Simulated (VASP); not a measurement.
# SnO2 (Imma) in VASP: further runs

SnO2 is run at these levels: r2SCAN; tasks: relaxation of shape and atoms at fixed volume.

All numbers are computed with VASP 6.6.1; they aren't measurements. Logs are shortened: lines on timing, memory, paths and dates and some standing lists are left out, and cuts for length are marked.

## (1) The cell of the first run

The typed cell holds 12 atoms: a = 5.678 Å, b = 5.678 Å, c = 5.678 Å, α = 112.16°, β = 108.14°, γ = 108.14°.

## (2) Relaxation of shape and atoms at fixed volume, r2SCAN (11.72 Å³/atom)

Input file POSCAR:

```
SnO2
1.0
   -3.1682334082      3.3315230893      3.3315297032
    3.1682334082     -3.3315230893      3.3315297032
    3.1682334082      3.3315230893     -3.3315297032
Sn O
4 8
Direct
    0.9999687264      0.2499687264      0.7500000000
    0.0000312736      0.7500312736      0.2500000000
    0.5000000000      0.5000000000      0.5000000000
    0.5000000000      0.0000000000      0.0000000000
    0.1941001921      0.1941267559      0.5000265639
    0.6941449339      0.7500445380      0.9441003959
    0.1941001921      0.6940736282      0.9999734361
    0.3059441422      0.7500445380      0.5558996041
    0.6940558578      0.2499554620      0.4441003959
    0.3058550661      0.2499554620      0.0558996041
    0.8058998079      0.3059263718      0.0000265639
    0.8058998079      0.8058732441      0.4999734361
```

Input file INCAR.step1:

```
  ALGO = Normal
  EDIFF = 1E-4
  ENCUT = 600
  GGA = PE
  ISMEAR = 0
  KPAR = 4
  LASPH = True
  LCHARG = False
  LREAL = False
  LWAVE = True
  NELM = 80
  PREC = Accurate
  SIGMA = 0.02
```

Input file INCAR.step2:

```
  ALGO = Normal
  EDIFF = 1E-7
  EDIFFG = -0.01
  ENCUT = 600
  IBRION = 2
  ISIF = 4
  ISMEAR = 0
  ISTART = 1
  KPAR = 4
  LASPH = True
  LCHARG = False
  LMIXTAU = True
  LREAL = False
  LWAVE = False
  METAGGA = R2SCAN
  NELM = 80
  NSW = 50
  PREC = Accurate
  SIGMA = 0.02
```

Input file KPOINTS:

```
k-points
0
Gamma
  6 6 6
```

Potentials or basis: VASP PAW PBE potentials, release 64 (Sn_d, O).

On the command line:

```
$ cat potpaw_PBE.64/Sn_d/POTCAR potpaw_PBE.64/O/POTCAR > POTCAR
$ cp INCAR.step1 INCAR
$ mpirun -np 4 vasp_std > vasp.out
$ cp INCAR.step2 INCAR
$ mpirun -np 4 vasp_std > vasp.out
```

OUTCAR:

```text
EDIFF = 1E-7
   EDIFFG = -0.01
   ENCUT = 600
   IBRION = 2
   ISIF = 4
   ISMEAR = 0
   ISTART = 1
   LASPH = True
   LREAL = False
   METAGGA = R2SCAN
   NELM = 80
   NSW = 50
   PREC = Accurate

 ion  position               nearest neighbor table
   1  1.000  0.250  0.750-  10 2.04   9 2.04  12 2.05  11 2.05   7 2.05   5 2.05   2 3.17   2 3.17
                             4 3.69   3 3.69   4 3.69   3 3.69   4 3.69   3 3.69   3 3.69   4 3.69
   2  0.000  0.750  0.250-   6 2.04   8 2.04   5 2.05   7 2.05  11 2.05  12 2.05   1 3.17   1 3.17
                             4 3.69   3 3.69   4 3.69   3 3.69   4 3.69   3 3.69   3 3.69   4 3.69
   3  0.500  0.500  0.500-   5 2.04  12 2.04   9 2.05   8 2.05  10 2.05   6 2.05   4 3.17   4 3.17
                             2 3.69   1 3.69   2 3.69   1 3.69   2 3.69   1 3.69   1 3.69   2 3.69
   4  0.500  0.000  0.000-   7 2.04  11 2.04  10 2.05   6 2.05   8 2.05   9 2.05   3 3.17   3 3.17
                             1 3.69   2 3.69   2 3.69   2 3.69   1 3.69   1 3.69   2 3.69   1 3.69
   5  0.194  0.194  0.500-   3 2.04   2 2.05   1 2.05
   6  0.694  0.750  0.944-   2 2.04   3 2.05   4 2.05
   7  0.194  0.694  1.000-   4 2.04   2 2.05   1 2.05
   8  0.306  0.750  0.556-   2 2.04   3 2.05   4 2.05
   9  0.694  0.250  0.444-   1 2.04   3 2.05   4 2.05
  10  0.306  0.250  0.056-   1 2.04   3 2.05   4 2.05
  11  0.806  0.306  0.000-   4 2.04   1 2.05   2 2.05
  12  0.806  0.806  0.500-   3 2.04   1 2.05   2 2.05

  LATTYP: Found a body centered tetragonal cell.
 ALAT       =     6.6630461786
 C/A-ratio  =     0.9509864777

  Lattice vectors:

 A1 = (  -3.1682334082,   3.3315230893,  -3.3315297032)
 A2 = (  -3.1682334082,  -3.3315230893,   3.3315297032)
 A3 = (   3.1682334082,   3.3315230893,   3.3315297032)

Analysis of symmetry for initial positions (statically):
=====================================================================
 Subroutine PRICEL returns:
 Original cell was already a primitive cell.

 Routine SETGRP: Setting up the symmetry group for a
 body centered tetragonal supercell.

 Subroutine GETGRP returns: Found  8 space group operations
 (whereof  4 operations were pure point group operations)
 out of a pool of 16 trial point group operations.

The static configuration has the point symmetry C_2h.
 The point group associated with its full space group is D_2h.

Analysis of symmetry for dynamics (positions and initial velocities):
=====================================================================
 Subroutine PRICEL returns:
 Original cell was already a primitive cell.

 Routine SETGRP: Setting up the symmetry group for a
 body centered tetragonal supercell.

 Subroutine GETGRP returns: Found  8 space group operations
 (whereof  4 operations were pure point group operations)
 out of a pool of 16 trial point group operations.

The dynamic configuration has the point symmetry C_2h.
 The point group associated with its full space group is D_2h.

 Subroutine INISYM returns: Found  8 space group operations
 (whereof  4 operations are pure point group operations),
 and found     1 'primitive' translations

----------------------------------------------------------------------------------------

                                     Primitive cell

  volume of cell :     140.6578

  direct lattice vectors                    reciprocal lattice vectors
    -3.168233408  3.331523089  3.331529703     0.000000000  0.150081505  0.150081207
     3.168233408 -3.331523089  3.331529703     0.157816655  0.000000000  0.150081207
     3.168233408  3.331523089 -3.331529703     0.157816655  0.150081505  0.000000000

  length of vectors
     5.677661419  5.677661419  5.677661419     0.212247089  0.217785366  0.217785571

  position of ions in fractional coordinates (direct lattice)
     0.999968726  0.249968726  0.750000000
     0.000031274  0.750031274  0.250000000
     0.500000000  0.500000000  0.500000000
     0.500000000  0.000000000  0.000000000
     0.194100192  0.194126756  0.500026564
     0.694144934  0.750044538  0.944100396
     0.194100192  0.694073628  0.999973436
     0.305944142  0.750044538  0.555899604
     0.694055858  0.249955462  0.444100396
     0.305855066  0.249955462  0.055899604
     0.805899808  0.305926372  0.000026564
     0.805899808  0.805873244  0.499973436

  ion indices of the primitive-cell ions
   primitive index   ion index
                 1           1
                 2           2
                 3           3
                 4           4
                 5           5
                 6           6
                 7           7
                 8           8
                 9           9
                10          10
                11          11
                12          12

----------------------------------------------------------------------------------------

 KPOINTS: k-points

Automatic generation of k-mesh.
 Grid dimensions read from file:
 generate k-points for:    6    6    6

 Generating k-lattice:

  Cartesian coordinates                     Fractional coordinates (reciprocal lattice)
     0.000000000  0.025013584  0.025013535     0.166666667 -0.000000000  0.000000000
     0.026302776  0.000000000  0.025013535     0.000000000  0.166666667 -0.000000000
     0.026302776  0.025013584  0.000000000     0.000000000 -0.000000000  0.166666667

  Length of vectors
     0.035374515  0.036297561  0.036297595

  Shift w.r.t. Gamma in fractional coordinates (k-lattice)
     0.000000000  0.000000000  0.000000000

 Subroutine IBZKPT returns following result:
 ===========================================

 Found     46 irreducible k-points:

 Following reciprocal coordinates:
            Coordinates               Weight
  0.000000  0.000000  0.000000      1.000000
  0.166667  0.000000 -0.000000      4.000000
  0.333333  0.000000 -0.000000      4.000000
  0.500000  0.000000 -0.000000      2.000000
  0.000000  0.166667 -0.000000      4.000000
 -0.166667  0.166667  0.000000      4.000000
[... 16 lines left out ...]
 -0.166667  0.166667  0.166667      2.000000
  0.166667  0.333333  0.166667      4.000000
 [... further k-points ...]
   k-points           NKPTS =     46   k-points in BZ     NKDIM =     46   number of bands    NBANDS=     62
   number of dos      NEDOS =    301   number of ions     NIONS =     12
   total plane-waves  NPLWV = 110592
   dimension x,y,z NGX =    48 NGY =   48 NGZ =   48
   dimension x,y,z NGXF=    96 NGYF=   96 NGZF=   96
   ions per type =               4   8
   NGX,Y,Z   is equivalent  to a cutoff of  14.05, 14.05, 14.05 a.u.
   NGXF,Y,Z  is equivalent  to a cutoff of  28.11, 28.11, 28.11 a.u.
 SYSTEM =  unknown system
   PREC   = accura    normal or accurate (medium, high low for compatibility)
   ISTART =      1    job   : 0-new  1-cont  2-samecut
   ICHARG =      0    charge: 1-file 2-atom 10-const
   ISPIN  =      1    spin polarized calculation?
   LNONCOLLINEAR =      F non collinear calculations
   LSORBIT =      F    spin-orbit coupling
   LASPH  =      T    aspherical Exc in radial PAW
   ENCUT  =  600.0 eV  44.10 Ry    6.64 a.u.  11.34 11.34 11.34*2*pi/ulx,y,z
   NELM   =     80;   NELMIN=  2; NELMDL=  0     # of ELM steps
   EDIFF  = 0.1E-06   stopping-criterion for ELM
   LREAL  =      F    real-space projection
   EDIFFG = -.1E-01   stopping-criterion for IOM
   NSW    =     50    number of steps for IOM
   IBRION =      2    ionic relax: 0-MD 1-quasi-New 2-CG
   NFREE  =      1    steps in history (QN), initial steepest desc. (CG)
   ISIF   =      4    stress and relaxation
   ISYM   =      2    0-nonsym 1-usesym 2-fastsym
   POTIM  = 0.5000    time-step for ionic-motion
   TEBEG  =    0.0;   TEEND  =   0.0 temperature during run
   PSTRESS=    0.0 pullay stress
   NELECT =     104.0000    total number of electrons
   NUPDOWN=      -1.0000    fix difference up-down
   EMIN   =  10.00;   EMAX   =-10.00  energy-range for DOS
   EFERMI =   0.00;   METHOD = LEGACY
   ISMEAR =     0;   SIGMA  =   0.02  broadening in eV -4-tet -1-fermi 0-gaus
   EFERMI_NEDOS =   21; number of points for ismear=-14 and -15
   IALGO  =     38    algorithm
   IMIX   =      4    mixing-type and parameters
     AMIX     =   0.40;   BMIX     =  1.00
     AMIX_MAG =   1.60;   BMIX_MAG =  1.00
  volume/ion in A,a.u.               =      11.72        79.10
  Fermi-wavevector in a.u.,A,eV,Ry     =   1.480351  2.797458 29.816341  2.191439
  Thomas-Fermi vector in A             =   2.594396
   LORBIT       =      0    0 simple, 1 ext, 2 COOP (PROOUT), +10 PAW based schemes
   METAGGA = R2SCAN    functional components
   LHFCALC =     F    Hartree Fock is set to
   AEXX    =    0.0000 exact exchange contribution
   IVDW    =     0    specifies the selected vdW correction
   LEPSILON=     F    determine dielectric tensor
   LRPA    =     F    only Hartree local field effects (RPA)
 conjugate gradient relaxation of ions
 non-spin polarized calculation
 Gauss-broadening in eV      SIGMA  =   0.02
  energy-cutoff  :      600.00
  volume of cell :      140.66
 maximum number of plane-waves:      4728
 NGX is ok and might be reduce to    48

--------------------------------------- Ionic step        1  -------------------------------------------

 number of electron     104.0000001 magnetization

 Free energy of the ion-electron system (eV)
  ---------------------------------------------------
  ext. energy  EPLUGINS =         0.00000000
  ---------------------------------------------------
  free energy    TOTEN  =      -169.15477411 eV

  energy without entropy =     -169.15477411  energy(sigma->0) =     -169.15477411

------------------------ aborting loop because EDIFF is reached ----------------------------------------

  FORCE on cell =-STRESS in cart. coord.  units (eV):
  Direction    XX          YY          ZZ          XY          YZ          ZX
  --------------------------------------------------------------------------------------
  -------------------------------------------------------------------------------------
  Total        8.6578957      6.4523129      6.4515194      0.0000000      0.0000000      0.0000000
  in kB       98.6186957     73.4957661     73.4867283      0.0000000      0.0000000      0.0000000
  external PRESSURE =      81.8670634 kB  Pullay stress =       0.0000000 kB
[... 123 lines left out ...]
  energy  without entropy=     -169.1626937218  energy(sigma->0) =     -169.16269372

--------------------------------------- Ionic step        4  -------------------------------------------

 number of electron     103.9999999 magnetization

 Free energy of the ion-electron system (eV)
  ---------------------------------------------------
  ext. energy  EPLUGINS =         0.00000000
  ---------------------------------------------------
  free energy    TOTEN  =      -169.16305356 eV

  energy without entropy =     -169.16305356  energy(sigma->0) =     -169.16305356

 E-fermi :   6.0956     XC(G=0): -12.1491

 val. band max:        5.9180508943   @ k =   0.0000   0.0000   0.0000
 cond. band min:       8.0562200085   @ k =   0.0000   0.0000   0.0000
 fundamental gap:      2.1381691142
 Fermi energy:         6.0955726835

 k-point     1 :       0.0000    0.0000    0.0000
  band No.  band energies     occupation
      1     -15.8776      2.00000
      2     -15.5524      2.00000
      3     -15.5524      2.00000
      4     -15.0471      2.00000
      5     -15.0471      2.00000
      6     -14.8771      2.00000
[... 1549 lines left out ...]
     61      16.2894      0.00000
     62      16.2897      0.00000

 [... further k-points ...]
[... 5 lines left out ...]
  --------------------------------------------------------------------------------------
  -------------------------------------------------------------------------------------
  Total        6.8129746      6.7549662      6.7547887      0.0000000      0.0000000      0.0000000
  in kB       77.6039226     76.9431713     76.9411501      0.0000000      0.0000000      0.0000000
  external PRESSURE =      77.1627480 kB  Pullay stress =       0.0000000 kB
[... 27 lines left out ...]
  FREE ENERGIE OF THE ION-ELECTRON SYSTEM (eV)
  ---------------------------------------------------
  free  energy   TOTEN  =      -169.1630535572 eV

  energy  without entropy=     -169.1630535572  energy(sigma->0) =     -169.16305356

 reached required accuracy - stopping structural energy minimisation
```

Run time: 32 min. Hardware: 4 MPI ranks of Intel Xeon Platinum 8259CL at 2.50GHz (Skylake/Cascade Lake), shared host; peak memory 0.61 GiB.

What came out:

```
Free energy                  : -169.1631 eV
Energy gained by relaxing    : 0.7 meV/atom
Ionic steps                  : 4
Pressure after relaxing      : 7.7 GPa
Largest force after relaxing : 0.006 eV/Å
Band gap on the k mesh       : 2.14 eV
```

Forces in eV/Å, atoms in the order of the input:
```
Sn   0.000  0.000  0.000
Sn   0.000  0.000  0.000
Sn   0.000  0.000  0.000
Sn   0.000  0.000  0.000
O    0.000  0.000 -0.006
O    0.000 -0.006  0.000
O    0.000  0.000 -0.006
O    0.000  0.006  0.000
O    0.000 -0.006  0.000
O    0.000  0.006  0.000
O    0.000  0.000  0.006
O    0.000  0.000  0.006
```

The path:
| step | energy change (eV) | largest force (eV/Å) | pressure (GPa) | volume (Å³) |
| --- | --- | --- | --- | --- |
| 1 | 0.0000 | 0.1423 | 8.19 | 140.66 |
| 2 | -0.0071 | 0.0875 | 7.61 | 140.66 |
| 3 | -0.0079 | 0.0319 | 7.74 | 140.66 |
| 4 | -0.0083 | 0.0061 | 7.72 | 140.66 |

Final structure:
```cif
data_structure
_symmetry_space_group_name_H-M 'P 1'
_symmetry_Int_Tables_number 1
_cell_length_a 5.6767
_cell_length_b 5.6767
_cell_length_c 5.6767
_cell_angle_alpha 111.732
_cell_angle_beta 108.353
_cell_angle_gamma 108.353
_cell_volume 140.66
loop_
_atom_site_label
_atom_site_type_symbol
_atom_site_fract_x
_atom_site_fract_y
_atom_site_fract_z
_atom_site_occupancy
Sn1 Sn 0.99997 0.24997 0.75000 1
Sn2 Sn 0.00003 0.75003 0.25000 1
Sn3 Sn 0.50000 0.50000 0.50000 1
Sn4 Sn 0.50000 0.00000 0.00000 1
O1 O 0.19469 0.19471 0.50002 1
O2 O 0.69473 0.75004 0.94469 1
O3 O 0.19469 0.69467 0.99998 1
O4 O 0.30535 0.75004 0.55531 1
O5 O 0.69465 0.24996 0.44469 1
O6 O 0.30527 0.24996 0.05531 1
O7 O 0.80531 0.30533 0.00002 1
O8 O 0.80531 0.80529 0.49998 1
```

Caveat: the PAW data sets were made with another functional, which shifts forces and pressure a little; spin-orbit coupling is left out, which moves the levels of the heavy elements.

## (3) Relaxation of shape and atoms at fixed volume, r2SCAN (12.45 Å³/atom)

This run uses another cell than the first one, of 12.45 Å³/atom.

POSCAR: that of step 2 with these lines changed.

```diff
@@ -2,5 +2,5 @@
 1.0
-   -3.1682334082      3.3315230893      3.3315297032
-    3.1682334082     -3.3315230893      3.3315297032
-    3.1682334082      3.3315230893     -3.3315297032
+   -3.2322553725      3.3988447241      3.3988514716
+    3.2322553725     -3.3988447241      3.3988514716
+    3.2322553725      3.3988447241     -3.3988514716
 Sn O
```

Input file INCAR.step1:

```
ALGO = Normal
EDIFF = 1E-4
ENCUT = 600
GGA = PE
ISMEAR = 0
KPAR = 4
LASPH = True
LCHARG = False
LREAL = False
LWAVE = True
NELM = 80
PREC = Accurate
SIGMA = 0.02
```

Input file INCAR.step2:

```
ALGO = Normal
EDIFF = 1E-7
EDIFFG = -0.01
ENCUT = 600
IBRION = 2
ISIF = 4
ISMEAR = 0
ISTART = 1
KPAR = 4
LASPH = True
LCHARG = False
LMIXTAU = True
LREAL = False
LWAVE = False
METAGGA = R2SCAN
NELM = 80
NSW = 50
PREC = Accurate
SIGMA = 0.02
```

KPOINTS is that of step 2.

Potentials or basis: VASP PAW PBE potentials, release 64 (Sn_d, O).

On the command line:

```
$ cat potpaw_PBE.64/Sn_d/POTCAR potpaw_PBE.64/O/POTCAR > POTCAR
$ cp INCAR.step1 INCAR
$ mpirun -np 4 vasp_std > vasp.out
$ cp INCAR.step2 INCAR
$ mpirun -np 4 vasp_std > vasp.out
```

It took 29 min on 4 MPI ranks of Intel Xeon Platinum 8259CL at 2.50GHz (Skylake/Cascade Lake), shared host; peak memory 0.62 GiB.

It converged, with:

* Free energy: -169.2444 eV
* Energy gained by relaxing: 0.2 meV/atom
* Ionic steps: 4
* Pressure after relaxing: -4.9 GPa
* Band gap on the k mesh: 1.47 eV

The path:
| step | energy change (eV) | largest force (eV/Å) | pressure (GPa) | volume (Å³) |
| --- | --- | --- | --- | --- |
| 1 | 0.0000 | 0.0747 | -5.13 | 149.36 |
| 2 | -0.0026 | 0.0108 | -4.85 | 149.36 |
| 3 | -0.0026 | 0.0103 | -4.86 | 149.36 |
| 4 | -0.0027 | 0.0015 | -4.85 | 149.36 |

Final structure:
```
Sn O
1.0
    -3.22180    3.40436    3.40436
     3.22180   -3.40436    3.40436
     3.22180    3.40436   -3.40436
Sn O
4 8
Cartesian
  0.0000 5.1065 1.7020
  3.2218 -1.7022 1.7024
  1.6109 1.7022 1.7022
  1.6109 -1.7022 5.1065
  1.6110 1.7022 -0.3837
  3.2218 3.0206 1.7024
  4.8326 1.7022 -0.3837
  3.2218 0.3837 1.7024
  0.0000 3.0206 1.7019
  0.0000 0.3837 1.7019
  -1.6108 1.7022 3.7881
  1.6108 1.7022 3.7881
```

Levels at points of the mesh, in eV from the valence-band top:
| k point | band 50 | band 51 | band 52 | band 53 | band 54 | band 55 |
| --- | --- | --- | --- | --- | --- | --- |
| (0.00, 0.00, 0.00) | -0.75 | -0.75 | 0.00 | 1.47 | 5.23 | 5.23 |
| (0.50, 0.00, 0.00) | -0.72 | -0.61 | -0.61 | 4.68 | 4.68 | 6.79 |
| (0.00, 0.50, 0.00) | -0.84 | -0.50 | -0.50 | 4.85 | 4.85 | 6.54 |
| (0.50, 0.50, 0.00) | -0.84 | -0.50 | -0.50 | 4.85 | 4.85 | 6.54 |
| (0.50, 0.50, 0.50) | -1.23 | -0.90 | -0.90 | 5.11 | 5.11 | 6.52 |

Caveat: the PAW data sets were made with another functional, which shifts forces and pressure a little; spin-orbit coupling is left out, which moves the levels of the heavy elements.
